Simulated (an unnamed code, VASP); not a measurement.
**Be in VASP and in the unnamed code**

```
Be
1.0
     2.21420    0.00000    0.00000
    -1.10710    1.91755    0.00000
     0.00000    0.00000    3.50011
Be
2
Cartesian
  -0.1390 1.2784 0.8750
  1.2461 0.6392 2.6251
```

Change from the starting cell: mode 4 frozen in at -0.139 Å and mode 5 at +0.000 Å (largest displacements).

Alike in both runs: task single point; functional PBE; dispersion D3(BJ); k mesh 24 × 24 × 12; occupations gaussian, width 0.15 eV; no spin polarisation.

|  | VASP | unnamed code |
| --- | --- | --- |
| version | VASP 6.6.1 | unnamed code |
| potentials or method | VASP PAW PBE potentials, release 64 (Be) | scalar-relativistic, plane waves, PAW |
| plane-wave cutoff (eV) | 520 | 520 |
| valence electrons in the cell | 4 | 4 |

The unnamed code gave:

| Property | Result |
| --- | --- |
| gap on the k mesh at the Fermi level (eV) | none |
| pressure (GPa) | 1.6 |
| traceless stress, the component that is largest in VASP (GPa) | 7.85 |
| rms of the force components (eV/Å) | 0.616 |

Problem. What did VASP give for the same quantities?

Solution. gap on the k mesh at the Fermi level (eV): none; pressure (GPa): 1.8; traceless stress, the component that is largest in VASP (GPa): 7.88; rms of the force components (eV/Å): 0.616.

Atom by atom the forces differ by 0.000 eV/Å (rms over components). A gap of «none» marks a metal or a gap that the smearing closes.

Cost of the runs:

- unnamed code: 15 s of wall time on 1 thread of an Arm Neoverse V1, started by `dft run input.yaml --threads 1 --pin off --max-ram 2048MiB --backend cpu --events-out ev --progress --plain --runs-dir out`.

Each run was timed once on a host shared with other jobs, which can slow it. A time includes anything else that the run computed. The unnamed code was a development build. These times show the scale of the cost.
